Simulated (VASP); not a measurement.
# Sc (Fm-3m) in VASP: notebook, part 3 of 3

VASP 6.6.1. Earlier steps stand in the parts before.

## (6) Electric field gradients, PBE (25.38 Å³/atom)

This run uses another cell than the first one, of 25.38 Å³/atom.

Contents of INCAR:

```
PREC     = Accurate       # precision mode
ENCUT    = 520            # plane-wave cutoff, eV
EDIFF    = 1E-8           # SCF threshold, eV
ISMEAR   = -1             # smearing method
SIGMA    = 0.03           # smearing width, eV
LREAL    = False          # projectors in reciprocal space
LASPH    = True           # aspherical terms in the spheres
NELM     = 80             # most SCF steps
ALGO     = Normal         # electronic algorithm
ISIF     = 2              # what is computed and relaxed
LWAVE    = False          # write WAVECAR
LCHARG   = False          # write CHGCAR
GGA      = PE             # functional
LEFG     = True         
NBANDS   = 12             # bands
```

Contents of KPOINTS:

```
regular mesh
0
Gamma
  13 13 13
```

Contents of POSCAR:

```
Sc
1.0
    0.0000000000      2.3325880836      2.3325880836
    2.3325880836      0.0000000000      2.3325880836
    2.3325880836      2.3325880836      0.0000000000
Sc
1
Direct
    0.0000000000      0.0000000000      0.0000000000
```

Potentials or basis: VASP PAW PBE potentials, release 64 (Sc_sv).

The run is started by

```
> cat potpaw_PBE.64/Sc_sv/POTCAR > POTCAR
> mpirun -np 1 vasp_std > vasp.out
```

OUTCAR:

```text
PREC = Accurate
   ENCUT = 520
   EDIFF = 1E-8
   ISMEAR = -1
   LREAL = False
   LASPH = True
   NELM = 80
   ISIF = 2
   GGA = PE

 ion  position               nearest neighbor table
   1  0.000  0.000  0.000-

  LATTYP: Found a face centered cubic cell.
 ALAT       =     4.6651761672

  Lattice vectors:

 A1 = (   0.0000000000,   2.3325880836,   2.3325880836)
 A2 = (   2.3325880836,   0.0000000000,   2.3325880836)
 A3 = (   2.3325880836,   2.3325880836,   0.0000000000)

Analysis of symmetry for initial positions (statically):
=====================================================================
 Subroutine PRICEL returns:
 Original cell was already a primitive cell.

 Routine SETGRP: Setting up the symmetry group for a
 face centered cubic supercell.

 Subroutine GETGRP returns: Found 48 space group operations
 (whereof 48 operations were pure point group operations)
 out of a pool of 48 trial point group operations.

The static configuration has the point symmetry O_h .

Analysis of symmetry for dynamics (positions and initial velocities):
=====================================================================
 Subroutine PRICEL returns:
 Original cell was already a primitive cell.

 Routine SETGRP: Setting up the symmetry group for a
 face centered cubic supercell.

 Subroutine GETGRP returns: Found 48 space group operations
 (whereof 48 operations were pure point group operations)
 out of a pool of 48 trial point group operations.

The dynamic configuration has the point symmetry O_h .

 Subroutine INISYM returns: Found 48 space group operations
 (whereof 48 operations are pure point group operations),
 and found     1 'primitive' translations

----------------------------------------------------------------------------------------

                                     Primitive cell

  volume of cell :      25.3831

  direct lattice vectors                    reciprocal lattice vectors
     0.000000000  2.332588084  2.332588084    -0.214354177  0.214354177  0.214354177
     2.332588084  0.000000000  2.332588084     0.214354177 -0.214354177  0.214354177
     2.332588084  2.332588084  0.000000000     0.214354177  0.214354177 -0.214354177

  length of vectors
     3.298777703  3.298777703  3.298777703     0.371272326  0.371272326  0.371272326

  position of ions in fractional coordinates (direct lattice)
     0.000000000  0.000000000  0.000000000

  ion indices of the primitive-cell ions
   primitive index   ion index
                 1           1

----------------------------------------------------------------------------------------

 KPOINTS: regular mesh

Automatic generation of k-mesh.
 Grid dimensions read from file:
[... 73 lines left out ...]
   POTIM  = 0.5000    time-step for ionic-motion
   TEBEG  =    0.0;   TEEND  =   0.0 temperature during run
   PSTRESS=    0.0 pullay stress
   NELECT =      11.0000    total number of electrons
   NUPDOWN=      -1.0000    fix difference up-down
   EMIN   =  10.00;   EMAX   =-10.00  energy-range for DOS
   EFERMI =   0.00;   METHOD = LEGACY
   ISMEAR =    -1;   SIGMA  =   0.03  broadening in eV -4-tet -1-fermi 0-gaus
   EFERMI_NEDOS =   21; number of points for ismear=-14 and -15
   IALGO  =     38    algorithm
   IMIX   =      4    mixing-type and parameters
     AMIX     =   0.40;   BMIX     =  1.00
     AMIX_MAG =   1.60;   BMIX_MAG =  1.00
  volume/ion in A,a.u.               =      25.38       171.29
  Fermi-wavevector in a.u.,A,eV,Ry     =   1.238866  2.341117 20.882072  1.534789
  Thomas-Fermi vector in A             =   2.373373
   LORBIT       =      0    0 simple, 1 ext, 2 COOP (PROOUT), +10 PAW based schemes
   GGA     = PE    functional components
   LHFCALC =     F    Hartree Fock is set to
   AEXX    =    0.0000 exact exchange contribution
   IVDW    =     0    specifies the selected vdW correction
   LEPSILON=     F    determine dielectric tensor
   LRPA    =     F    only Hartree local field effects (RPA)
 non-spin polarized calculation
  energy-cutoff  :      520.00
  volume of cell :       25.38
 maximum number of plane-waves:       701
 NGX is ok and might be reduce to    28
   NGX = 13   NGY = 13   NGZ = 13

 number of electron      11.0000000 magnetization

 Free energy of the ion-electron system (eV)
  ---------------------------------------------------
  ext. energy  EPLUGINS =         0.00000000
  ---------------------------------------------------
  free energy    TOTEN  =        -6.20086674 eV

  energy without entropy =       -6.19445266  energy(sigma->0) =       -6.19765970

 E-fermi :   3.5679     XC(G=0):  -9.7592

 val. band max:        3.5563603462   @ k =   0.3077   0.3077   0.0000
 cond. band min:       3.5803593847   @ k =  -0.3846   0.1538   0.0000
 fundamental gap:      0.0239990385
 Fermi energy:         3.5679449867

 k-point     1 :       0.0000    0.0000    0.0000
  band No.  band energies     occupation
      1     -45.9510      2.00000
      2     -24.3828      2.00000
      3     -24.3828      2.00000
      4     -24.3828      2.00000
      5      -1.5643      2.00000
      6       5.1057      0.00000
      7       5.1057      0.00000
      8       5.1057      0.00000
      9       6.4273      0.00000
     10       6.4273      0.00000
     11      15.9122      0.00000
     12      19.1832      0.00000
[... 331 lines left out ...]
 k-point    24 :       0.4615    0.1538    0.0000
  band No.  band energies     occupation
      1     -45.8978      2.00000
      2     -24.6928      2.00000
      3     -24.4685      2.00000
      4     -24.4482      2.00000
      5       1.8766      2.00000
      6       3.5444      1.37310
      7       4.6859      0.00000
      8       5.4238      0.00000
      9       7.3107      0.00000
     10       7.3852      0.00000
     11      10.6342      0.00000
     12      15.2825      0.00000

 [... further k-points ...]

------------------------ aborting loop because EDIFF is reached ----------------------------------------

  FORCE on cell =-STRESS in cart. coord.  units (eV):
  Direction    XX          YY          ZZ          XY          YZ          ZX
  --------------------------------------------------------------------------------------
  -------------------------------------------------------------------------------------
  Total       -0.2234241     -0.2234241     -0.2234241      0.0000000      0.0000000      0.0000000
  in kB      -14.1025135    -14.1025135    -14.1025135      0.0000000      0.0000000      0.0000000
  external PRESSURE =     -14.1025135 kB  Pullay stress =       0.0000000 kB

 VOLUME and BASIS-vectors are now :
 -----------------------------------------------------------------------------
  energy-cutoff  :      520.00
  volume of cell :       25.38
      direct lattice vectors                 reciprocal lattice vectors
     0.000000000  2.332588084  2.332588084    -0.214354177  0.214354177  0.214354177
     2.332588084  0.000000000  2.332588084     0.214354177 -0.214354177  0.214354177
     2.332588084  2.332588084  0.000000000     0.214354177  0.214354177 -0.214354177

 POSITION                                       TOTAL-FORCE (eV/Angst)
 -----------------------------------------------------------------------------------
      0.00000      0.00000      0.00000         0.000000      0.000000      0.000000
 -----------------------------------------------------------------------------------
    total drift:                               -0.000000     -0.000000     -0.000000

  FREE ENERGIE OF THE ION-ELECTRON SYSTEM (eV)
  ---------------------------------------------------
  free  energy   TOTEN  =        -6.2008667357 eV

  energy  without entropy=       -6.1944526597  energy(sigma->0) =       -6.19765970

 Electric field gradients (V/A^2)
---------------------------------------------------------------------
 ion       V_xx      V_yy      V_zz      V_xy      V_xz      V_yz
---------------------------------------------------------------------
   1       0.000     0.000     0.000     0.001     0.001     0.001
---------------------------------------------------------------------

 Electric field gradients after diagonalization (V/A^2)
 (convention: |V_zz| > |V_xx| > |V_yy|)
----------------------------------------------------------------------
 ion       V_xx      V_yy      V_zz     asymmetry (V_yy - V_xx)/ V_zz
----------------------------------------------------------------------
   1      -0.001    -0.001     0.001       0.000
----------------------------------------------------------------------

           NMR quadrupolar parameters

 Cq : quadrupolar parameter    Cq=e*Q*V_zz/h
 eta: asymmetry parameters     (V_yy - V_xx)/ V_zz
 Q  : nuclear electric quadrupole moment in mb (millibarn)
----------------------------------------------------------------------
 ion       Cq(MHz)       eta       Q (mb)
----------------------------------------------------------------------
   1       0.000       0.000       1.000
----------------------------------------------------------------------
```

It took 64 s on 1 thread of Intel Xeon 8259CL, shared host; peak memory 0.17 GiB.

Results:

```yaml
Free_energy: -6.2009 eV
Pressure: -1.4 GPa
Band_gap_on_the_k_mesh: zero (an odd number of electrons rules out a gap without spin polarisation)
Largest_electric_field_gradient_by_atom: zero within the noise of the run
```

## (7) Electric field gradients, PBE (26.12 Å³/atom)

This run uses another cell than the first one, of 26.12 Å³/atom.

INCAR is that of step 6.

Contents of KPOINTS:

```
Automatic mesh
0
Gamma
  13 13 13
```

Contents of POSCAR:

```
Sc
1.0
    0.0000000000      2.3550181912      2.3550181912
    2.3550181912      0.0000000000      2.3550181912
    2.3550181912      2.3550181912      0.0000000000
Sc
1
Direct
    0.0000000000      0.0000000000      0.0000000000
```

Potentials or basis: VASP PAW PBE potentials, release 64 (Sc_sv).

The run is started by

```
> cat potpaw_PBE.64/Sc_sv/POTCAR > POTCAR
> mpirun -np 1 vasp_std > vasp.out
```

OUTCAR:

```text
PREC = Accurate
   ENCUT = 520
   EDIFF = 1E-8
   ISMEAR = -1
   LREAL = False
   LASPH = True
   NELM = 80
   ISIF = 2
   GGA = PE

 ion  position               nearest neighbor table
   1  0.000  0.000  0.000-

  LATTYP: Found a face centered cubic cell.
 ALAT       =     4.7100363824

  Lattice vectors:

 A1 = (   0.0000000000,   2.3550181912,   2.3550181912)
 A2 = (   2.3550181912,   0.0000000000,   2.3550181912)
[... 566 lines left out ...]
    total drift:                               -0.000000     -0.000000     -0.000000

  FREE ENERGIE OF THE ION-ELECTRON SYSTEM (eV)
  ---------------------------------------------------
  free  energy   TOTEN  =        -6.1916249547 eV

  energy  without entropy=       -6.1851877733  energy(sigma->0) =       -6.18840636

 Electric field gradients (V/A^2)
---------------------------------------------------------------------
 ion       V_xx      V_yy      V_zz      V_xy      V_xz      V_yz
---------------------------------------------------------------------
   1      -0.000     0.000     0.000     0.000     0.000     0.000
---------------------------------------------------------------------

 Electric field gradients after diagonalization (V/A^2)
 (convention: |V_zz| > |V_xx| > |V_yy|)
----------------------------------------------------------------------
 ion       V_xx      V_yy      V_zz     asymmetry (V_yy - V_xx)/ V_zz
----------------------------------------------------------------------
   1      -0.000    -0.000     0.001       0.000
----------------------------------------------------------------------

           NMR quadrupolar parameters

 Cq : quadrupolar parameter    Cq=e*Q*V_zz/h
 eta: asymmetry parameters     (V_yy - V_xx)/ V_zz
 Q  : nuclear electric quadrupole moment in mb (millibarn)
----------------------------------------------------------------------
 ion       Cq(MHz)       eta       Q (mb)
----------------------------------------------------------------------
   1       0.000       0.000       1.000
----------------------------------------------------------------------
```

OSZICAR:

```text
N       E                     dE             d eps       ncg     rms          rms(c)
DAV:   1     0.740142800661E+02    0.74014E+02   -0.50577E+03  2016   0.884E+02
DAV:   2    -0.540642742561E+01   -0.79421E+02   -0.77973E+02  2016   0.288E+02
DAV:   3    -0.691298852885E+01   -0.15066E+01   -0.14708E+01  2672   0.508E+01
DAV:   4    -0.694044279008E+01   -0.27454E-01   -0.27439E-01  2472   0.566E+00
DAV:   5    -0.694092191901E+01   -0.47913E-03   -0.47912E-03  2736   0.688E-01    0.510E+00
DAV:   6    -0.627925603666E+01    0.66167E+00   -0.10033E+00  3052   0.141E+01    0.149E+00
DAV:   7    -0.619712655177E+01    0.82129E-01   -0.20002E-01  3184   0.599E+00    0.648E-01
DAV:   8    -0.619323989778E+01    0.38867E-02   -0.24522E-02  2780   0.228E+00    0.236E-01
DAV:   9    -0.619165063867E+01    0.15893E-02   -0.52359E-03  3028   0.996E-01    0.381E-02
DAV:  10    -0.619162942338E+01    0.21215E-04   -0.18243E-04  3100   0.170E-01    0.139E-02
DAV:  11    -0.619162464527E+01    0.47781E-05   -0.13905E-05  3112   0.525E-02    0.115E-03
DAV:  12    -0.619162485465E+01   -0.20938E-06   -0.90657E-08  3052   0.328E-03    0.469E-04
DAV:  13    -0.619162496568E+01   -0.11103E-06   -0.19268E-08  2968   0.179E-03    0.248E-05
DAV:  14    -0.619162495470E+01    0.10974E-07   -0.94333E-11  1192   0.125E-04    0.117E-05
DAV:  15    -0.619162495469E+01    0.12960E-10   -0.15645E-11  1156   0.678E-05
   1 F= -.61916250E+01 E0= -.61884064E+01  d E =-.643718E-02
```

Wall time 52 s (1 thread of Intel Xeon 8259CL, shared host); peak memory 0.17 GiB.

What came out:

- Free energy: -6.1916 eV
- Pressure: -2.7 GPa
- Band gap on the k mesh: zero (an odd number of electrons rules out a gap without spin polarisation)
- Largest electric field gradient by atom: zero within the noise of the run

Levels at points of the mesh, in eV from the Fermi level:
```tsv
k point	band 1	band 2	band 3	band 4	band 5	band 6	band 7	band 8	band 9	band 10
(0.00, 0.00, 0.00)	-49.60	-28.04	-28.04	-28.04	-5.07	1.50	1.50	1.50	2.77	2.77
```

## (8) Overview

```csv
cell,gap on the mesh (eV),pressure (GPa)
"a = 3.200 Å, angles 60.0°, 1 atom",none,3.4
"a = 3.233 Å, angles 60.0°, 1 atom",none,1.6
"a = 3.266 Å, angles 60.0°, 1 atom",none,0.0
"a = 3.299 Å, angles 60.0°, 1 atom",none,-1.4
"a = 3.330 Å, angles 60.0°, 1 atom",none,-2.7
```

Alike in all rows: task electric field gradients; level PBE; potentials or basis VASP PAW PBE potentials, release 64 (Sc_sv); no spin polarisation; k mesh 13 × 13 × 13; cutoff (eV) 520; smearing fermi-dirac 0.03 eV.

Caveats: the cell stands under pressure (at least some runs).

Total energies depend on the potentials used, so only differences within one code and one set of settings carry meaning.
